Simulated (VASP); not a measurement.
# WSe2: single point with PBE+D3(BJ)

WSe2:

```
CELL_PARAMETERS angstrom
3.27905 0.00000 0.00000
-1.63952 2.83974 0.00000
0.00000 0.00000 12.78221
ATOMIC_POSITIONS crystal
W 0.66667 0.33333 0.75000
W 0.33333 0.66667 0.25000
Se 0.33333 0.66667 0.88177
Se 0.66667 0.33333 0.38177
Se 0.33333 0.66667 0.61823
Se 0.66667 0.33333 0.11823
```

```yaml
Program: VASP 6.6.1
Task: single point
Functional: PBE
Dispersion: D3(BJ)
Potentials_or_basis: VASP PAW PBE potentials, release 64 (W_sv, Se)
Cutoff: 500 eV
k_mesh: 12 × 12 × 2
Occupations: gaussian, width 0.02 eV
Spin: no spin polarisation
```

| Property | Result |
| --- | --- |
| Pressure | 0.3 GPa |
| Largest force | 0.047 eV/Å |
| Band gap on the k mesh | 0.89 eV (least direct gap 1.56 eV) |
| Dispersion energy per atom | -0.476 eV |

Forces in eV/Å, atoms in the order of the input:
```
W    0.000  0.000  0.000
W    0.000  0.000  0.000
Se   0.000  0.000  0.047
Se   0.000  0.000  0.047
Se   0.000  0.000 -0.047
Se   0.000  0.000 -0.047
```

Stress tensor (GPa, compression positive):
```
0.28 0.00 0.00
0.00 0.28 0.00
0.00 0.00 0.43
```

Levels at points of the mesh, in eV from the valence-band top:
| k point | band 23 | band 24 | band 25 | band 26 | band 27 | band 28 | band 29 | band 30 |
| --- | --- | --- | --- | --- | --- | --- | --- | --- |
| (0.00, 0.00, 0.00) | -1.46 | -1.20 | -0.96 | 0.00 | 2.63 | 2.63 | 2.68 | 2.68 |
| (0.50, 0.00, 0.00) | -1.49 | -1.38 | -1.31 | -1.06 | 2.15 | 2.20 | 2.27 | 2.68 |
| (0.00, 0.00, 0.50) | -1.50 | -1.50 | -0.20 | -0.20 | 2.63 | 2.63 | 2.63 | 2.63 |
| (0.50, 0.00, 0.50) | -1.38 | -1.38 | -1.22 | -1.22 | 2.17 | 2.17 | 2.51 | 2.51 |

It took 3.4 min on 1 thread of Oxide Virtual Turin-like Processor (shared host), peak memory 0.27 GiB.

Caveat: spin-orbit coupling is left out, which moves the levels of the heavy elements. A k mesh can miss the band edges.
